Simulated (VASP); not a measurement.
Write the native input for VASP 6.6.1 that does the following.

- Task: relaxation of cell and atoms
- Functional: PBEsol
- Potentials or basis: VASP PAW PBE potentials, release 64 (K_sv)
- Cutoff: 500 eV
- k mesh: 6 × 6 × 3
- Occupations: fermi-dirac, width 0.1 eV
- Spin: no spin polarisation
- Target pressure: 10 GPa
- Dipole correction: no
- Further INCAR settings: ALGO = Normal; EDIFF = 1e-07; IBRION = 2; EDIFFG = -0.03; NSW = 80; ISIF = 3

The structure of K lies in POSCAR:

```
K
1.0
    4.6500000000      0.0000000000      0.0000000000
   -2.3250000000      4.0270181276      0.0000000000
    0.0000000000      0.0000000000      7.5934500000
K
2
Direct
    0.3333333333      0.6666666667      0.2500000000
    0.6666666667      0.3333333333      0.7500000000
```

This isn't the form of K at room conditions, which is bcc.

These files were run (other wordings do the same):

INCAR

```
SYSTEM = K
PREC     = Accurate       ! precision mode
ENCUT    = 500            ! plane-wave cutoff, eV
EDIFF    = 1E-7           ! SCF threshold, eV
ISMEAR   = -1             ! smearing method
SIGMA    = 0.1            ! smearing width, eV
LREAL    = .False.        ! projectors in reciprocal space
LASPH    = .True.         ! aspherical terms in the spheres
NELM     = 120            ! most SCF steps
ALGO     = Normal         ! electronic algorithm
ISIF     = 3              ! what is computed and relaxed
LWAVE    = .False.        ! write WAVECAR
LCHARG   = .False.        ! write CHGCAR
GGA      = PS             ! functional
IBRION   = 2              ! ionic algorithm
NSW      = 80             ! ionic steps
EDIFFG   = -0.03          ! ionic threshold
PSTRESS  = 100.0        
GGA_COMPAT= .False.      
NELMIN   = 4
```

KPOINTS

```
Automatic mesh
0
Gamma
  6 6 3
  0 0 0
```

Potentials or basis: VASP PAW PBE potentials, release 64 (K_sv).

Command:

```console
$ cat potpaw_PBE.64/K_sv/POTCAR > POTCAR
$ mpirun -np 1 vasp_std > vasp.out
```

It gave:

| Item | Value |
| --- | --- |
| Relaxed volume | 34.57 Å³/atom |
| Relaxed cell | a = 3.658 Å, b = 3.658 Å, c = 5.966 Å, α = 90.00°, β = 90.00°, γ = 120.00° |
| Space group after relaxing (to 0.1 Å) | P6_3/mmc (No. 194) |
| Energy change on relaxing (the run minimises the enthalpy) | +657.7 meV/atom |
| Ionic steps | 2 |
| Pressure after relaxing | 9.9 GPa |
| Band gap on the k mesh | zero (bands 9 and 10 overlap by 2.17 eV) |

Caveat: the cell is relaxed towards a set pressure, so the run minimises the enthalpy, not the energy; the volume moved by over 15 % at a fixed basis, so the end points are rough; the PAW data sets were made with another functional, which shifts forces and pressure a little.

Wall time 65 s on 1 thread of Intel Xeon 8481C (shared host), peak memory 0.25 GiB.
